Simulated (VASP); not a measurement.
BeCdO2:

```
Be Cd O
1.0
     3.17598    0.00000    0.00000
     0.00000    3.17598    0.00000
     0.00000    0.00000    5.30576
Be Cd O
1 1 2
Cartesian
  1.5880 1.5880 0.0000
  1.5880 1.5880 2.6529
  0.0000 1.5880 0.0000
  1.5880 0.0000 0.0000
```

The cell was generated, and may not be a known phase.

```yaml
Program: VASP 6.6.1
Task: relaxation of cell and atoms
Functional: PBE
Potentials_or_basis: VASP PAW PBE potentials, release 64 (Be, Cd, O)
Cutoff: 600 eV
k_mesh: 4 × 4 × 3
Occupations: gaussian, width 0.15 eV
Spin: no spin polarisation
```

At the start: pressure 5.1 GPa; volume 13.38 Å³/atom.

**Question.** Where does the relaxation end?

**Answer.** Over 5 steps the energy falls by 13.1 meV/atom and the volume is 14.33 Å³/atom (+7.1 %); space group P4/mmm (No. 123, to 0.1 Å) before and after.

The path:
| step | energy change (eV) | largest force (eV/Å) | pressure (GPa) | volume (Å³) |
| --- | --- | --- | --- | --- |
| 1 | 0.0000 | 0.0000 | 5.10 | 53.52 |
| 2 | -0.0413 | 0.0000 | -0.80 | 56.88 |
| 3 | -0.0441 | 0.0000 | 0.31 | 56.16 |
| 4 | -0.0478 | 0.0000 | 0.23 | 56.49 |
| 5 | -0.0523 | 0.0000 | 0.09 | 57.33 |

Final structure:
```
Be Cd O
1.0
     3.23152    0.00000    0.00000
     0.00000    3.23152    0.00000
     0.00000    0.00000    5.48954
Be Cd O
1 1 2
Direct
  0.50000 0.50000 0.00000
  0.50000 0.50000 0.50000
  0.00000 0.50000 0.00000
  0.50000 0.00000 0.00000
```

Caveat: the k points lie up to 0.49 Å⁻¹ apart in the final cell, too coarse for converged energies and pressures of a metal.

Run time: the PBE cell relaxation behind this (4 atoms in its input) took 74 s (wall time) on one MPI rank of Intel Xeon 8481C. Launch command: `mpirun -np 1 vasp_std > vasp.out`. The host was shared, so the time is rough.
